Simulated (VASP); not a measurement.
## As: single point with LDA

Crystal: As.

```
As
1.0
     1.90462   -5.51754    0.00000
     1.90462    5.51754    0.00000
     0.00000    0.00000    4.33375
As
4
Direct
  0.11270 0.88730 0.94571
  0.61270 0.38730 0.55429
  0.88730 0.11270 0.05429
  0.38730 0.61270 0.44571
```

* Program: VASP 6.6.1
* Task: single point
* Functional: LDA
* Potentials or basis: VASP PAW LDA potentials, release 64 (As)
* Cutoff: 520 eV
* k mesh: 10 × 10 × 9
* Occupations: fermi-dirac, width 0.1 eV
* Spin: no spin polarisation

- Pressure: -4.9 GPa
- Largest force: 0.465 eV/Å
- Band gap on the k mesh: zero (bands 10 and 11 overlap by 0.27 eV)

Forces in eV/Å, atoms in the order of the input:
```
As   0.000  0.360 -0.295
As   0.000  0.360  0.295
As   0.000 -0.360  0.295
As   0.000 -0.360 -0.295
```

Stress tensor (GPa, compression positive):
```
-5.31  0.00  0.00
 0.00 -4.75  0.00
 0.00  0.00 -4.52
```

Levels at points of the mesh, in eV from the Fermi level:
| k point | band 7 | band 8 | band 9 | band 10 | band 11 | band 12 | band 13 | band 14 |
| --- | --- | --- | --- | --- | --- | --- | --- | --- |
| (0.00, 0.00, 0.00) | -3.10 | -2.12 | -1.82 | -0.73 | 2.05 | 2.44 | 2.51 | 3.52 |
| (0.50, 0.00, 0.00) | -2.19 | -2.19 | -1.91 | -1.91 | 0.88 | 0.88 | 1.24 | 1.24 |
| (0.50, 0.50, 0.00) | -3.54 | -1.56 | -1.40 | -0.43 | 0.00 | 2.14 | 2.24 | 3.10 |

Wall time 97 s on 1 thread of Intel(R) Xeon(R) 6975P-C (Granite Rapids), with other jobs on the host, peak memory 0.33 GiB.

Caveat: the cell stands under tension.
